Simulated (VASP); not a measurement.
A run of VASP 6.6.1 is set up as follows.

INCAR

```
PREC = Accurate ; ENCUT = 600
EDIFF = 1E-6 ; ISMEAR = 0
SIGMA = 0.15 ; LREAL = False
LASPH = True ; NELM = 120
ALGO = Normal ; ISIF = 2
LWAVE = False ; LCHARG = True
GGA = PE ; LELF = True
LVHAR = True ; NBANDS = 26
GGA_COMPAT = False
```

File KPOINTS:

```
Automatic mesh
0
Gamma
  3 3 3
```

The input POSCAR:

```
Hg2H3F
1.0
    1.3211118835     -6.0871213235      0.0000000000
    1.3211118835      6.0871213235      0.0000000000
    0.0000000000      0.0000000000      4.9625555237
Hg H F
2 3 1
Direct
    0.1295807538      0.8704192462      0.5000000000
    0.8704192462      0.1295807538      0.5000000000
    0.5000000000      0.5000000000      0.5000000000
    0.2497650476      0.7502349524      0.0000000000
    0.7502349524      0.2497650476      0.0000000000
    0.0000000000      0.0000000000      0.0000000000
```

Potentials or basis: VASP PAW PBE potentials, release 64 (Hg, H, F).

The run is started by

```bash
$ cat potpaw_PBE.64/Hg/POTCAR potpaw_PBE.64/H/POTCAR potpaw_PBE.64/F/POTCAR > POTCAR
$ mpirun -np 1 vasp_std > vasp.out
```

Problem. What does it give for the pressure?

Solution. 0.7 GPa.

Problem. Estimate the largest force.

Solution. 0.026 eV/Å.

Problem. Predict the band gap on the k mesh.

Solution. Zero (filled and empty bands overlap).

Forces on the atoms (eV/Å):
```
Hg   0.000 -0.026  0.000
Hg   0.000  0.026  0.000
H    0.000  0.000  0.000
H    0.000  0.002  0.000
H    0.000 -0.002  0.000
F    0.000  0.000  0.000
```

Caveat: the k points lie up to 0.81 Å⁻¹ apart, too coarse for converged energies, forces and pressures; spin-orbit coupling is left out, which moves the levels of the heavy elements.

Timing: the PBE single point behind this (6 atoms in its input) took 51 s (wall time) on one MPI rank of Intel Xeon (Emerald Rapids). The host was shared with other jobs.
